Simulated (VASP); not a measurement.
Here is a VASP 6.6.1 calculation.

File INCAR:

```
PREC = Accurate
ENCUT = 600
EDIFF = 1E-6
ISMEAR = -1
SIGMA = 0.1
LREAL = F
LASPH = T
NELM = 120
ALGO = Normal
ISIF = 2
LWAVE = F
LCHARG = F
GGA = PS
NBANDS = 24
GGA_COMPAT = F
```

File KPOINTS:

```
Automatic mesh
0
Gamma
  5 5 3
```

POSCAR

```
HClF
1.0
    3.7127720000      0.0000000000      0.0000000000
    0.0000000000      3.7127720000      0.0000000000
    0.0000000000      0.0000000000      6.0940650000
Cl F H
2 2 2
Direct
    0.2500000000      0.2500000000      0.6491000000
    0.7500000000      0.7500000000      0.3509000000
    0.7500000000      0.2500000000      0.0000000000
    0.2500000000      0.7500000000      0.0000000000
    0.2500000000      0.2500000000      0.2044500000
    0.7500000000      0.7500000000      0.7955500000
```

Potentials or basis: VASP PAW PBE potentials, release 64 (Cl, F, H).

Launch:

```sh
$ cat potpaw_PBE.64/Cl/POTCAR potpaw_PBE.64/F/POTCAR potpaw_PBE.64/H/POTCAR > POTCAR
$ mpirun -np 1 vasp_std > vasp.out
```

Question: What does it give for the largest force?

Answer: 1.076 eV/Å.

Question: Predict the band gap on the k mesh.

Answer: Zero (bands 15 and 16 overlap by 0.27 eV).

Question: Estimate the pressure.

Answer: -10.5 GPa.

Forces in eV/Å, atoms in the order of the input:
```
Cl   0.000  0.000 -0.462
Cl   0.000  0.000  0.462
F    0.000  0.000  0.000
F    0.000  0.000  0.000
H    0.000  0.000 -1.076
H    0.000  0.000  1.076
```

Caveat: the stress differs along the axes, from -14 to -9 GPa; the PAW data sets were made with another functional, which shifts forces and pressure a little.

Timing: the PBEsol single point behind this (6 atoms in its input) took 32 s (wall time) on one MPI rank of Intel Xeon (Emerald Rapids). The host was shared with other jobs.
